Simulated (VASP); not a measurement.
# HfGe (F-43m) in VASP: a series of runs, part 2 of 2

VASP 6.6.1. Earlier steps stand in the parts before.

## Step 3: Single point, PBE

This run uses another cell than the first one, of 28.44 Å³/atom.

Contents of INCAR:

```
PREC     = Accurate       # precision mode
ENCUT    = 500            # plane-wave cutoff, eV
EDIFF    = 1E-6           # SCF threshold, eV
ISMEAR   = 0              # smearing method
SIGMA    = 0.01           # smearing width, eV
LREAL    = False          # projectors in reciprocal space
LASPH    = True           # aspherical terms in the spheres
NELM     = 120            # most SCF steps
ALGO     = Normal         # electronic algorithm
ISIF     = 2              # what is computed and relaxed
LWAVE    = False          # write WAVECAR
LCHARG   = False          # write CHGCAR
GGA      = PE             # functional
NBANDS   = 19             # bands
GGA_COMPAT= False
```

Contents of KPOINTS:

```
Automatic mesh
0
Gamma
  10 10 10
```

Contents of POSCAR:

```
HfGe
1.0
    0.0000000000      3.0524767761      3.0524767761
    3.0524767761      0.0000000000      3.0524767761
    3.0524767761      3.0524767761      0.0000000000
Hf Ge
1 1
Direct
    0.0000000000      0.0000000000      0.0000000000
    0.2500000000      0.2500000000      0.2500000000
```

Potentials or basis: VASP PAW PBE potentials, release 64 (Hf_pv, Ge_d).

Command:

```
$ cat potpaw_PBE.64/Hf_pv/POTCAR potpaw_PBE.64/Ge_d/POTCAR > POTCAR
$ mpirun -np 1 vasp_std > vasp.out
```

OUTCAR:

```text
PREC = Accurate
   ENCUT = 500
   EDIFF = 1E-6
   ISMEAR = 0
   LREAL = False
   LASPH = True
   NELM = 120
   ISIF = 2
   GGA = PE

 ion  position               nearest neighbor table
   1  0.000  0.000  0.000-   2 2.64   2 2.64   2 2.64   2 2.64
   2  0.250  0.250  0.250-   1 2.64   1 2.64   1 2.64   1 2.64

  LATTYP: Found a face centered cubic cell.
 ALAT       =     6.1049535522

  Lattice vectors:

 A1 = (   0.0000000000,   3.0524767761,   3.0524767761)
 A2 = (   3.0524767761,   0.0000000000,   3.0524767761)
 A3 = (   3.0524767761,   3.0524767761,   0.0000000000)

Analysis of symmetry for initial positions (statically):
=====================================================================
 Subroutine PRICEL returns:
 Original cell was already a primitive cell.

 Routine SETGRP: Setting up the symmetry group for a
 face centered cubic supercell.

 Subroutine GETGRP returns: Found 24 space group operations
 (whereof 24 operations were pure point group operations)
 out of a pool of 48 trial point group operations.

The static configuration has the point symmetry T_d .

Analysis of symmetry for dynamics (positions and initial velocities):
=====================================================================
 Subroutine PRICEL returns:
 Original cell was already a primitive cell.

 Routine SETGRP: Setting up the symmetry group for a
 face centered cubic supercell.

 Subroutine GETGRP returns: Found 24 space group operations
 (whereof 24 operations were pure point group operations)
 out of a pool of 48 trial point group operations.

The dynamic configuration has the point symmetry T_d .

 Subroutine INISYM returns: Found 24 space group operations
 (whereof 24 operations are pure point group operations),
 and found     1 'primitive' translations

----------------------------------------------------------------------------------------

                                     Primitive cell

  volume of cell :      56.8836

  direct lattice vectors                    reciprocal lattice vectors
     0.000000000  3.052476776  3.052476776    -0.163801410  0.163801410  0.163801410
     3.052476776  0.000000000  3.052476776     0.163801410 -0.163801410  0.163801410
     3.052476776  3.052476776  0.000000000     0.163801410  0.163801410 -0.163801410

  length of vectors
     4.316854056  4.316854056  4.316854056     0.283712365  0.283712365  0.283712365

  position of ions in fractional coordinates (direct lattice)
     0.000000000  0.000000000  0.000000000
     0.250000000  0.250000000  0.250000000

  ion indices of the primitive-cell ions
   primitive index   ion index
                 1           1
                 2           2

----------------------------------------------------------------------------------------

 KPOINTS: Automatic mesh

Automatic generation of k-mesh.
 Grid dimensions read from file:
 generate k-points for:   10   10   10

 Generating k-lattice:

  Cartesian coordinates                     Fractional coordinates (reciprocal lattice)
    -0.016380141  0.016380141  0.016380141     0.100000000  0.000000000  0.000000000
     0.016380141 -0.016380141  0.016380141     0.000000000  0.100000000  0.000000000
     0.016380141  0.016380141 -0.016380141     0.000000000  0.000000000  0.100000000

  Length of vectors
     0.028371236  0.028371236  0.028371236

  Shift w.r.t. Gamma in fractional coordinates (k-lattice)
     0.000000000  0.000000000  0.000000000

 Subroutine IBZKPT returns following result:
 ===========================================

 Found     47 irreducible k-points:

 Following reciprocal coordinates:
            Coordinates               Weight
  0.000000  0.000000  0.000000      1.000000
  0.100000  0.000000  0.000000      8.000000
  0.200000  0.000000  0.000000      8.000000
  0.300000  0.000000  0.000000      8.000000
  0.400000  0.000000  0.000000      8.000000
  0.500000  0.000000  0.000000      4.000000
[... 16 lines left out ...]
  0.300000  0.300000  0.000000      6.000000
  0.400000  0.300000  0.000000     24.000000
 [... further k-points ...]
   k-points           NKPTS =     47   k-points in BZ     NKDIM =     47   number of bands    NBANDS=     19
   number of dos      NEDOS =    301   number of ions     NIONS =      2
   total plane-waves  NPLWV =  32768
   dimension x,y,z NGX =    32 NGY =   32 NGZ =   32
   dimension x,y,z NGXF=    64 NGYF=   64 NGZF=   64
   ions per type =               1   1
   NGX,Y,Z   is equivalent  to a cutoff of  12.32, 12.32, 12.32 a.u.
   NGXF,Y,Z  is equivalent  to a cutoff of  24.65, 24.65, 24.65 a.u.
 SYSTEM =  unknown system
   PREC   = accura    normal or accurate (medium, high low for compatibility)
   ISTART =      0    job   : 0-new  1-cont  2-samecut
   ICHARG =      2    charge: 1-file 2-atom 10-const
   ISPIN  =      1    spin polarized calculation?
   LNONCOLLINEAR =      F non collinear calculations
   LSORBIT =      F    spin-orbit coupling
   LASPH  =      T    aspherical Exc in radial PAW
   ENCUT  =  500.0 eV  36.75 Ry    6.06 a.u.   7.87  7.87  7.87*2*pi/ulx,y,z
   NELM   =    120;   NELMIN=  2; NELMDL= -5     # of ELM steps
   EDIFF  = 0.1E-05   stopping-criterion for ELM
   LREAL  =      F    real-space projection
   EDIFFG = 0.1E-04   stopping-criterion for IOM
   NSW    =      0    number of steps for IOM
   IBRION =     -1    ionic relax: 0-MD 1-quasi-New 2-CG
   NFREE  =      0    steps in history (QN), initial steepest desc. (CG)
   ISIF   =      2    stress and relaxation
   ISYM   =      2    0-nonsym 1-usesym 2-fastsym
   POTIM  = 0.5000    time-step for ionic-motion
   TEBEG  =    0.0;   TEEND  =   0.0 temperature during run
   PSTRESS=    0.0 pullay stress
   NELECT =      24.0000    total number of electrons
   NUPDOWN=      -1.0000    fix difference up-down
   EMIN   =  10.00;   EMAX   =-10.00  energy-range for DOS
   EFERMI =   0.00;   METHOD = LEGACY
   ISMEAR =     0;   SIGMA  =   0.01  broadening in eV -4-tet -1-fermi 0-gaus
   EFERMI_NEDOS =   21; number of points for ismear=-14 and -15
   IALGO  =     38    algorithm
   IMIX   =      4    mixing-type and parameters
     AMIX     =   0.40;   BMIX     =  1.00
     AMIX_MAG =   1.60;   BMIX_MAG =  1.00
  volume/ion in A,a.u.               =      28.44       191.93
  Fermi-wavevector in a.u.,A,eV,Ry     =   1.227862  2.320323 20.512755  1.507645
  Thomas-Fermi vector in A             =   2.362809
   LORBIT       =      0    0 simple, 1 ext, 2 COOP (PROOUT), +10 PAW based schemes
   GGA     = PE    functional components
   LHFCALC =     F    Hartree Fock is set to
   AEXX    =    0.0000 exact exchange contribution
   IVDW    =     0    specifies the selected vdW correction
   LEPSILON=     F    determine dielectric tensor
   LRPA    =     F    only Hartree local field effects (RPA)
 non-spin polarized calculation
 Gauss-broadening in eV      SIGMA  =   0.01
  energy-cutoff  :      500.00
  volume of cell :       56.88
 maximum number of plane-waves:      1459
   NGX = 15   NGY = 15   NGZ = 15

 number of electron      23.9999998 magnetization

 Free energy of the ion-electron system (eV)
  ---------------------------------------------------
  ext. energy  EPLUGINS =         0.00000000
  ---------------------------------------------------
  free energy    TOTEN  =       -13.73919016 eV

  energy without entropy =      -13.73919016  energy(sigma->0) =      -13.73919016

 E-fermi :   2.5905     XC(G=0):  -9.4314

 val. band max:        2.5276612200   @ k =   0.5000   0.5000   0.0000
 cond. band min:       2.7217795808   @ k =   0.5000   0.5000   0.0000
 fundamental gap:      0.1941183608
 Fermi energy:         2.5905012372

 k-point     1 :       0.0000    0.0000    0.0000
  band No.  band energies     occupation
      1     -28.5844      2.00000
      2     -28.5844      2.00000
      3     -28.5844      2.00000
      4     -20.3112      2.00000
      5     -20.3112      2.00000
      6     -20.3112      2.00000
[... 11 lines left out ...]
     18       9.8143      0.00000
     19      10.9025      0.00000
[... 485 lines left out ...]
 k-point    24 :       0.4000    0.3000    0.0000
  band No.  band energies     occupation
      1     -28.6061      2.00000
      2     -28.5923      2.00000
      3     -28.5914      2.00000
      4     -20.3235      2.00000
      5     -20.3164      2.00000
      6     -20.3158      2.00000
[... 11 lines left out ...]
     18       9.7652      0.00000
     19      10.7573      0.00000

 [... further k-points ...]

------------------------ aborting loop because EDIFF is reached ----------------------------------------

  FORCE on cell =-STRESS in cart. coord.  units (eV):
  Direction    XX          YY          ZZ          XY          YZ          ZX
  --------------------------------------------------------------------------------------
  -------------------------------------------------------------------------------------
  Total       -0.1102382     -0.1102382     -0.1102382     -0.0000000      0.0000000      0.0000000
  in kB       -3.1049561     -3.1049561     -3.1049561     -0.0000000      0.0000000      0.0000000
  external PRESSURE =      -3.1049561 kB  Pullay stress =       0.0000000 kB

 VOLUME and BASIS-vectors are now :
 -----------------------------------------------------------------------------
  energy-cutoff  :      500.00
  volume of cell :       56.88
      direct lattice vectors                 reciprocal lattice vectors
     0.000000000  3.052476776  3.052476776    -0.163801410  0.163801410  0.163801410
     3.052476776  0.000000000  3.052476776     0.163801410 -0.163801410  0.163801410
     3.052476776  3.052476776  0.000000000     0.163801410  0.163801410 -0.163801410

 POSITION                                       TOTAL-FORCE (eV/Angst)
 -----------------------------------------------------------------------------------
      0.00000      0.00000      0.00000        -0.000000     -0.000000     -0.000000
      1.52624      1.52624      1.52624         0.000000      0.000000      0.000000
 -----------------------------------------------------------------------------------
    total drift:                                0.000000      0.000000     -0.000000

  FREE ENERGIE OF THE ION-ELECTRON SYSTEM (eV)
  ---------------------------------------------------
  free  energy   TOTEN  =       -13.7391901601 eV

  energy  without entropy=      -13.7391901601  energy(sigma->0) =      -13.73919016
```

It took 31 s on 1 thread of Intel Xeon 8481C, shared host; peak memory 0.2 GiB.

Results:

```
Free energy            : -13.7392 eV
Pressure               : -0.3 GPa
Band gap on the k mesh : 0.19 eV
```

Levels at points of the mesh, in eV from the valence-band top:
| k point | band 8 | band 9 | band 10 | band 11 | band 12 | band 13 | band 14 | band 15 | band 16 | band 17 |
| --- | --- | --- | --- | --- | --- | --- | --- | --- | --- | --- |
| (0.00, 0.00, 0.00) | -22.83 | -8.79 | -1.23 | -1.23 | -1.23 | 1.78 | 1.78 | 3.32 | 7.29 | 7.29 |
| (0.50, 0.00, 0.00) | -22.83 | -7.55 | -2.80 | -0.88 | -0.88 | 1.92 | 2.19 | 2.19 | 4.66 | 4.66 |
| (0.50, 0.50, 0.00) | -22.83 | -7.07 | -3.15 | 0.00 | 0.00 | 0.19 | 1.66 | 2.57 | 2.96 | 2.96 |

Caveat: spin-orbit coupling is left out, which moves the levels of the heavy elements.

## Step 4: Single point, PBE

This run uses another cell than the first one, of 28.44 Å³/atom.

Contents of INCAR:

```
SYSTEM = HfGe
  ALGO = Normal
  EDIFF = 1E-6
  ENCUT = 500
  GGA = PE
  GGA_COMPAT = .FALSE.
  ISIF = 2
  ISMEAR = 0
  LASPH = .TRUE.
  LCHARG = .TRUE.
  LELF = .TRUE.
  LREAL = .FALSE.
  LVHAR = .TRUE.
  LWAVE = .FALSE.
  NBANDS = 19
  NELM = 120
  PREC = Accurate
  SIGMA = 0.01
```

Contents of KPOINTS:

```
k-points
0
G
  10 10 10
  0 0 0
```

POSCAR is that of step 3.

Command:

```
$ cat potpaw_PBE.64/Hf_pv/POTCAR potpaw_PBE.64/Ge_d/POTCAR > POTCAR
$ mpirun -np 1 vasp_std > vasp.out
```

Wall time 27 s (1 thread of Intel Xeon 8481C, shared host); peak memory 0.2 GiB.

The run converged. Its results:

- Free energy: -13.7392 eV
- Pressure: -0.3 GPa
- Band gap on the k mesh: 0.19 eV

Levels at points of the mesh, in eV from the valence-band top:
| k point | band 10 | band 11 | band 12 | band 13 | band 14 | band 15 |
| --- | --- | --- | --- | --- | --- | --- |
| (0.00, 0.00, 0.00) | -1.23 | -1.23 | -1.23 | 1.78 | 1.78 | 3.32 |
| (0.50, 0.00, 0.00) | -2.80 | -0.88 | -0.88 | 1.92 | 2.19 | 2.19 |
| (0.50, 0.50, 0.00) | -3.15 | 0.00 | 0.00 | 0.19 | 1.66 | 2.57 |

Caveat: spin-orbit coupling is left out, which moves the levels of the heavy elements. A k mesh can miss the band edges.

## Step 5: Single point, PBE

This run uses another cell than the first one, of 38.81 Å³/atom.

Contents of INCAR:

```
PREC = Accurate ; ENCUT = 500
EDIFF = 1E-6 ; ISMEAR = 0
SIGMA = 0.1 ; LREAL = False
LASPH = True ; NELM = 120
ALGO = Normal ; ISIF = 2
LWAVE = False ; LCHARG = True
GGA = PE ; LELF = True
LVHAR = True ; NBANDS = 19
GGA_COMPAT = False
```

Contents of KPOINTS:

```
Automatic mesh
0
Gamma
  6 6 6
```

Contents of POSCAR:

```
HfGe
1.0
    0.0000000000      3.3857429504      3.3857429504
    3.3857429504      0.0000000000      3.3857429504
    3.3857429504      3.3857429504      0.0000000000
Hf Ge
1 1
Direct
    0.0000000000      0.0000000000      0.0000000000
    0.2500000000      0.2500000000      0.2500000000
```

Command:

```
$ cat potpaw_PBE.64/Hf_pv/POTCAR potpaw_PBE.64/Ge_d/POTCAR > POTCAR
$ mpirun -np 1 vasp_std > vasp.out
```

Wall time 52 s (1 thread of Intel Xeon 8481C, shared host); peak memory 0.2 GiB.

Results (log left out):

```yaml
Free_energy: -12.8148 eV
Pressure: -10.8 GPa
Band_gap_on_the_k_mesh: 0.56 eV (least direct gap 0.57 eV)
```

Levels at points of the mesh, in eV from the valence-band top:
| k point | band 8 | band 9 | band 10 | band 11 | band 12 | band 13 | band 14 | band 15 | band 16 | band 17 |
| --- | --- | --- | --- | --- | --- | --- | --- | --- | --- | --- |
| (0.00, 0.00, 0.00) | -22.86 | -7.67 | -0.75 | -0.75 | -0.75 | 1.47 | 1.47 | 1.94 | 5.64 | 5.64 |
| (0.50, 0.00, 0.00) | -22.85 | -6.90 | -2.21 | -0.50 | -0.50 | 1.43 | 1.70 | 1.70 | 3.60 | 3.60 |
| (0.50, 0.50, 0.00) | -22.85 | -6.63 | -2.42 | 0.00 | 0.00 | 0.57 | 1.13 | 1.95 | 2.31 | 2.31 |

Caveat: the cell stands under tension; spin-orbit coupling is left out, which moves the levels of the heavy elements. A k mesh can miss the band edges.

## Step 6: Overview

| cell | k mesh | smearing | gap on the mesh (eV) | pressure (GPa) |
| --- | --- | --- | --- | --- |
| a = 3.847 Å, angles 60.0°, 2 atoms | 10 × 10 × 10 | gaussian 0.01 eV | none | 41.5 |
| a = 4.317 Å, angles 60.0°, 2 atoms | 10 × 10 × 10 | gaussian 0.01 eV | 0.19 | -0.3 |
| a = 4.788 Å, angles 60.0°, 2 atoms | 6 × 6 × 6 | gaussian 0.1 eV | 0.56 | -10.8 |

Alike in all rows: task single point; level PBE; potentials or basis VASP PAW PBE potentials, release 64 (Hf_pv, Ge_d); no spin polarisation; cutoff (eV) 500.

Caveats: spin-orbit coupling is left out, which moves the levels of the heavy elements; the cell stands under pressure (at least some runs); the cell stands under tension (at least some runs).

Total energies depend on the potentials used, so only differences within one code and one set of settings carry meaning.
